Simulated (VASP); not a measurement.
# ZnO (Fm-3m) in VASP: single point with r2SCAN+D4

Aim: the single point of ZnO with r2SCAN+D4.

Program: VASP 6.6.1. These are calculated values, not measurements. Logs are shortened: lines on timing, memory, paths and dates and some standing lists are left out, and cuts for length are marked.

### 1 The cell of the first run

It takes space group Fm-3m (No. 225, cubic). The conventional cell has a = 4.268 Å, b = 4.268 Å, c = 4.268 Å, α = 90.00°, β = 90.00°, γ = 90.00°. Zn (site symmetry m-3m) has 6 O at 2.13 Å within 2.8 Å. Within 2.8 Å of O (site symmetry m-3m) lie 6 Zn at 2.13 Å.

### 2 Single point, r2SCAN+D4

POSCAR

```
ZnO
1.0
    0.0000000000      2.1337703963      2.1337703963
    2.1337703963      0.0000000000      2.1337703963
    2.1337703963      2.1337703963      0.0000000000
Zn O
1 1
Direct
    0.0000000000      0.0000000000      0.0000000000
    0.5000000000      0.5000000000      0.5000000000
```

INCAR.step1

```
  ALGO = Normal
  EDIFF = 1E-5
  ENCUT = 1480
  GGA = PE
  GGA_COMPAT = False
  ISMEAR = 0
  LASPH = True
  LCHARG = False
  LREAL = False
  LWAVE = True
  NBANDS = 16
  NELM = 120
  PREC = Accurate
  SIGMA = 0.01
```

INCAR.step2

```
  ALGO = Normal
  EDIFF = 1E-6
  ENCUT = 1480
  GGA_COMPAT = False
  ISIF = 2
  ISMEAR = 0
  ISTART = 1
  IVDW = 13
  LASPH = True
  LCHARG = False
  LMIXTAU = True
  LREAL = False
  LWAVE = False
  METAGGA = R2SCAN
  NBANDS = 16
  NELM = 120
  PREC = Accurate
  SIGMA = 0.01
  VDW_A1 = 0.51559235
  VDW_A2 = 5.77342911
  VDW_S6 = 1.0
  VDW_S8 = 0.6018749
```

KPOINTS

```
k-points
0
Gamma
  8 8 8
```

Potentials or basis: VASP PAW PBE potentials, release 64 (Zn, O_h).

On the command line:

```bash
> cat potpaw_PBE.64/Zn/POTCAR potpaw_PBE.64/O_h/POTCAR > POTCAR
> cp INCAR.step1 INCAR
> mpirun -np 1 vasp_std > vasp.out
> cp INCAR.step2 INCAR
> mpirun -np 1 vasp_std > vasp.out
```

OUTCAR:

```text
EDIFF = 1E-6
   ENCUT = 1480
   ISIF = 2
   ISMEAR = 0
   ISTART = 1
   IVDW = 13
   LASPH = True
   LREAL = False
   METAGGA = R2SCAN
   NELM = 120
   PREC = Accurate

 ion  position               nearest neighbor table
   1  0.000  0.000  0.000-   2 2.13   2 2.13   2 2.13   2 2.13   2 2.13   2 2.13
   2  0.500  0.500  0.500-   1 2.13   1 2.13   1 2.13   1 2.13   1 2.13   1 2.13

  LATTYP: Found a face centered cubic cell.
 ALAT       =     4.2675407926

  Lattice vectors:

 A1 = (   0.0000000000,   2.1337703963,   2.1337703963)
 A2 = (   2.1337703963,   0.0000000000,   2.1337703963)
 A3 = (   2.1337703963,   2.1337703963,   0.0000000000)

Analysis of symmetry for initial positions (statically):
=====================================================================
 Subroutine PRICEL returns:
 Original cell was already a primitive cell.

 Routine SETGRP: Setting up the symmetry group for a
 face centered cubic supercell.

 Subroutine GETGRP returns: Found 48 space group operations
 (whereof 48 operations were pure point group operations)
 out of a pool of 48 trial point group operations.

The static configuration has the point symmetry O_h .

Analysis of symmetry for dynamics (positions and initial velocities):
=====================================================================
 Subroutine PRICEL returns:
 Original cell was already a primitive cell.

 Routine SETGRP: Setting up the symmetry group for a
 face centered cubic supercell.

 Subroutine GETGRP returns: Found 48 space group operations
 (whereof 48 operations were pure point group operations)
 out of a pool of 48 trial point group operations.

The dynamic configuration has the point symmetry O_h .

 Subroutine INISYM returns: Found 48 space group operations
 (whereof 48 operations are pure point group operations),
 and found     1 'primitive' translations

----------------------------------------------------------------------------------------

                                     Primitive cell

  volume of cell :      19.4300

  direct lattice vectors                    reciprocal lattice vectors
     0.000000000  2.133770396  2.133770396    -0.234326993  0.234326993  0.234326993
     2.133770396  0.000000000  2.133770396     0.234326993 -0.234326993  0.234326993
     2.133770396  2.133770396  0.000000000     0.234326993  0.234326993 -0.234326993

  length of vectors
     3.017607033  3.017607033  3.017607033     0.405866257  0.405866257  0.405866257

  position of ions in fractional coordinates (direct lattice)
     0.000000000  0.000000000  0.000000000
     0.500000000  0.500000000  0.500000000

  ion indices of the primitive-cell ions
   primitive index   ion index
                 1           1
                 2           2

----------------------------------------------------------------------------------------

 KPOINTS: k-points

Automatic generation of k-mesh.
 Grid dimensions read from file:
 generate k-points for:    8    8    8

 Generating k-lattice:

  Cartesian coordinates                     Fractional coordinates (reciprocal lattice)
    -0.029290874  0.029290874  0.029290874     0.125000000  0.000000000  0.000000000
     0.029290874 -0.029290874  0.029290874     0.000000000  0.125000000  0.000000000
     0.029290874  0.029290874 -0.029290874     0.000000000  0.000000000  0.125000000

  Length of vectors
     0.050733282  0.050733282  0.050733282

  Shift w.r.t. Gamma in fractional coordinates (k-lattice)
     0.000000000  0.000000000  0.000000000

 Subroutine IBZKPT returns following result:
 ===========================================

 Found     29 irreducible k-points:

 Following reciprocal coordinates:
            Coordinates               Weight
  0.000000  0.000000  0.000000      1.000000
  0.125000  0.000000  0.000000      8.000000
  0.250000  0.000000  0.000000      8.000000
  0.375000  0.000000  0.000000      8.000000
  0.500000  0.000000  0.000000      4.000000
  0.125000  0.125000  0.000000      6.000000
[... 16 lines left out ...]
  0.500000  0.250000  0.125000     48.000000
 -0.375000  0.250000  0.125000     24.000000
 [... further k-points ...]
   k-points           NKPTS =     29   k-points in BZ     NKDIM =     29   number of bands    NBANDS=     16
   number of dos      NEDOS =    301   number of ions     NIONS =      2
   total plane-waves  NPLWV =  64000
   dimension x,y,z NGX =    40 NGY =   40 NGZ =   40
   dimension x,y,z NGXF=    80 NGYF=   80 NGZF=   80
   ions per type =               1   1
   NGX,Y,Z   is equivalent  to a cutoff of  22.04, 22.04, 22.04 a.u.
   NGXF,Y,Z  is equivalent  to a cutoff of  44.07, 44.07, 44.07 a.u.
 SYSTEM =  unknown system
   PREC   = accura    normal or accurate (medium, high low for compatibility)
   ISTART =      1    job   : 0-new  1-cont  2-samecut
   ICHARG =      0    charge: 1-file 2-atom 10-const
   ISPIN  =      1    spin polarized calculation?
   LNONCOLLINEAR =      F non collinear calculations
   LSORBIT =      F    spin-orbit coupling
   LASPH  =      T    aspherical Exc in radial PAW
   ENCUT  = 1480.0 eV 108.78 Ry   10.43 a.u.   9.47  9.47  9.47*2*pi/ulx,y,z
   NELM   =    120;   NELMIN=  2; NELMDL=  0     # of ELM steps
   EDIFF  = 0.1E-05   stopping-criterion for ELM
   LREAL  =      F    real-space projection
   EDIFFG = 0.1E-04   stopping-criterion for IOM
   NSW    =      0    number of steps for IOM
   IBRION =     -1    ionic relax: 0-MD 1-quasi-New 2-CG
   NFREE  =      0    steps in history (QN), initial steepest desc. (CG)
   ISIF   =      2    stress and relaxation
   ISYM   =      2    0-nonsym 1-usesym 2-fastsym
   POTIM  = 0.5000    time-step for ionic-motion
   TEBEG  =    0.0;   TEEND  =   0.0 temperature during run
   PSTRESS=    0.0 pullay stress
   NELECT =      18.0000    total number of electrons
   NUPDOWN=      -1.0000    fix difference up-down
   EMIN   =  10.00;   EMAX   =-10.00  energy-range for DOS
   EFERMI =   0.00;   METHOD = LEGACY
   ISMEAR =     0;   SIGMA  =   0.01  broadening in eV -4-tet -1-fermi 0-gaus
   EFERMI_NEDOS =   21; number of points for ismear=-14 and -15
   IALGO  =     38    algorithm
   IMIX   =      4    mixing-type and parameters
     AMIX     =   0.40;   BMIX     =  1.00
     AMIX_MAG =   1.60;   BMIX_MAG =  1.00
  volume/ion in A,a.u.               =       9.72        65.56
  Fermi-wavevector in a.u.,A,eV,Ry     =   1.595908  3.015830 34.653003  2.546924
  Thomas-Fermi vector in A             =   2.693754
   LORBIT       =      0    0 simple, 1 ext, 2 COOP (PROOUT), +10 PAW based schemes
   METAGGA = R2SCAN    functional components
   LHFCALC =     F    Hartree Fock is set to
   AEXX    =    0.0000 exact exchange contribution
   IVDW    =    13    specifies the selected vdW correction
   LEPSILON=     F    determine dielectric tensor
   LRPA    =     F    only Hartree local field effects (RPA)
 non-spin polarized calculation
 Gauss-broadening in eV      SIGMA  =   0.01
  energy-cutoff  :     1480.00
  volume of cell :       19.43
 maximum number of plane-waves:      2565
 NGX is ok and might be reduce to    40

 number of electron      18.0000000 magnetization

 Free energy of the ion-electron system (eV)
  ---------------------------------------------------
  ext. energy  EPLUGINS =         0.00000000
  ---------------------------------------------------
  free energy    TOTEN  =       -17.96638542 eV

  energy without entropy =      -17.96638542  energy(sigma->0) =      -17.96638542

 E-fermi :   3.0116     XC(G=0): -13.1300

 val. band max:        2.8464809041   @ k =   0.5000   0.0000   0.0000
 cond. band min:       4.3971952035   @ k =   0.0000   0.0000   0.0000
 fundamental gap:      1.5507142994
 Fermi energy:         3.0115635430

 k-point     1 :       0.0000    0.0000    0.0000
  band No.  band energies     occupation
      1     -16.7598      2.00000
      2      -2.0642      2.00000
      3      -2.0642      2.00000
      4      -2.0642      2.00000
      5      -1.8754      2.00000
      6      -1.8754      2.00000
[... 8 lines left out ...]
     15      23.5972      0.00000
     16      23.5972      0.00000

 k-point     2 :       0.1250    0.0000    0.0000
  band No.  band energies     occupation
      1     -16.5928      2.00000
      2      -2.2081      2.00000
      3      -2.1516      2.00000
      4      -2.1516      2.00000
      5      -1.9639      2.00000
      6      -1.9639      2.00000
[... 8 lines left out ...]
     15      23.5979      0.00000
     16      23.5979      0.00000

 k-point     3 :       0.2500    0.0000    0.0000
  band No.  band energies     occupation
      1     -16.1579      2.00000
      2      -2.9721      2.00000
      3      -2.5940      2.00000
      4      -2.5940      2.00000
      5      -1.8449      2.00000
      6      -1.8449      2.00000
[... 8 lines left out ...]
     15      24.8871      0.00000
     16      24.8871      0.00000

 k-point     4 :       0.3750    0.0000    0.0000
  band No.  band energies     occupation
      1     -15.6657      2.00000
      2      -4.1146      2.00000
      3      -2.9687      2.00000
      4      -2.9687      2.00000
      5      -1.7074      2.00000
      6      -1.7074      2.00000
[... 8 lines left out ...]
     15      27.0645      0.00000
     16      27.0645      0.00000
[... 324 lines left out ...]
 k-point    22 :       0.3750    0.2500    0.1250
  band No.  band energies     occupation
      1     -15.8688      2.00000
      2      -3.4453      2.00000
      3      -2.5837      2.00000
      4      -2.4608      2.00000
      5      -1.8872      2.00000
      6      -1.6736      2.00000
[... 8 lines left out ...]
     15      28.2082      0.00000
     16      28.4352      0.00000

 k-point    23 :       0.5000    0.2500    0.1250
  band No.  band energies     occupation
      1     -15.5016      2.00000
      2      -3.7857      2.00000
      3      -2.9092      2.00000
      4      -2.7016      2.00000
      5      -1.7655      2.00000
      6      -1.6130      2.00000
[... 8 lines left out ...]
     15      27.4095      0.00000
     16      29.5547      0.00000

 k-point    24 :      -0.3750    0.2500    0.1250
  band No.  band energies     occupation
      1     -15.3393      2.00000
      2      -3.9287      2.00000
      3      -2.9715      2.00000
      4      -2.9043      2.00000
      5      -1.6730      2.00000
      6      -1.6427      2.00000
[... 8 lines left out ...]
     15      25.6267      0.00000
     16      30.3855      0.00000

 [... further k-points ...]

------------------------ aborting loop because EDIFF is reached ----------------------------------------

  DFT-D4 for vdW energy calculation

  Edisp (eV):   -0.22165

  FORCE on cell =-STRESS in cart. coord.  units (eV):
  Direction    XX          YY          ZZ          XY          YZ          ZX
  --------------------------------------------------------------------------------------
  -------------------------------------------------------------------------------------
  Total      -0.05780    -0.05780    -0.05780    -0.00000    -0.00000     0.00000
  in kB      -4.76648    -4.76648    -4.76648    -0.00000    -0.00000     0.00000
  external pressure =       -4.77 kB  Pullay stress =        0.00 kB

 VOLUME and BASIS-vectors are now :
 -----------------------------------------------------------------------------
  energy-cutoff  :     1480.00
  volume of cell :       19.43
      direct lattice vectors                 reciprocal lattice vectors
     0.000000000  2.133770396  2.133770396    -0.234326993  0.234326993  0.234326993
     2.133770396  0.000000000  2.133770396     0.234326993 -0.234326993  0.234326993
     2.133770396  2.133770396  0.000000000     0.234326993  0.234326993 -0.234326993

 POSITION                                       TOTAL-FORCE (eV/Angst)
 -----------------------------------------------------------------------------------
      0.00000      0.00000      0.00000        -0.000000     -0.000000     -0.000000
      2.13377      2.13377      2.13377         0.000000      0.000000      0.000000
 -----------------------------------------------------------------------------------
    total drift:                                0.000000     -0.000000     -0.000000

  FREE ENERGIE OF THE ION-ELECTRON SYSTEM (eV)
  ---------------------------------------------------
  free  energy   TOTEN  =       -18.1880377987 eV

  energy  without entropy=      -18.1880377987  energy(sigma->0) =      -18.18803780
```

Wall time 2 min (1 thread of Intel Xeon Platinum 8488C (Sapphire Rapids), shared host); peak memory 0.29 GiB.

Results:

- Free energy: -18.1880 eV
- Pressure: -0.5 GPa
- Band gap on the k mesh: 1.55 eV (least direct gap 2.99 eV)
- Dispersion energy per atom: -0.111 eV

Caveat: the structure was generated, so it needn't be the stable form of ZnO; the PAW data sets were made with another functional, which shifts forces and pressure a little. A k mesh can miss the band edges.
